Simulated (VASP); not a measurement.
Set up this calculation in VASP 6.6.1, as the native input.

| Quantity | Value |
| --- | --- |
| Task | single point |
| Functional | PBE |
| Potentials or basis | VASP PAW PBE potentials, release 64 (O) |
| Cutoff | 600 eV |
| k mesh | 3 × 3 × 3 |
| Occupations | gaussian, width 0.1 eV |
| Spin | collinear spin |
| Starting moments | [0.0, 3.0] μB |
| Dipole correction | no |
| Further INCAR settings | ALGO = Normal; EDIFF = 1e-06; NBANDS = 17 |

The structure of O lies in POSCAR:

```
O
1.0
    0.1079630893      2.1777520678      2.1380041401
    2.2488147330      0.0266216044      2.2193456250
    2.0629371376      2.0732159574      0.2124991997
O
2
Direct
    0.2500000000      0.2500000000      0.2500000000
    0.0000000000      0.0000000000      0.0000000000
```

One way to write it, as run:

INCAR

```
SYSTEM = O
PREC     = Accurate       ! precision mode
ENCUT    = 600            ! plane-wave cutoff, eV
EDIFF    = 1E-6           ! SCF threshold, eV
ISMEAR   = 0              ! smearing method
SIGMA    = 0.1            ! smearing width, eV
LREAL    = .FALSE.        ! projectors in reciprocal space
LASPH    = .TRUE.         ! aspherical terms in the spheres
NELM     = 200            ! most SCF steps
ALGO     = Normal         ! electronic algorithm
ISIF     = 2              ! what is computed and relaxed
LWAVE    = .FALSE.        ! write WAVECAR
LCHARG   = .TRUE.         ! write CHGCAR
ISPIN    = 2              ! spin polarisation
MAGMOM   = 0 3            ! initial moments
LORBIT   = 11             ! projections on sites
GGA      = PE             ! functional
LELF     = .TRUE.         ! ELF
LVHAR    = .TRUE.       
NBANDS   = 17             ! bands
GGA_COMPAT= .FALSE.
```

KPOINTS

```
regular mesh
0
G
  3 3 3
  0 0 0
```

Potentials or basis: VASP PAW PBE potentials, release 64 (O).

Launch:

```bash
$ cat potpaw_PBE.64/O/POTCAR > POTCAR
$ mpirun -np 1 vasp_std > vasp.out
```

Results of the run:

```
Pressure                                              : 19.9 GPa
Largest force                                         : 5.128 eV/Å
Band gap on the k mesh                                : zero (filled and empty bands overlap)
Net moment                                            : 0.00 μB per cell
Valence electrons inside the program's atomic spheres : O 4.66
```

Caveat: the k points lie up to 0.94 Å⁻¹ apart, too coarse for converged energies and pressures of a metal; forces of over 1 eV/Å act on the atoms, so gaps and moduli don't describe the material at rest.

It took 8.3 s on 1 thread of Intel(R) Xeon(R) Platinum 8488C (Sapphire Rapids), on a shared host, peak memory 0.14 GiB.
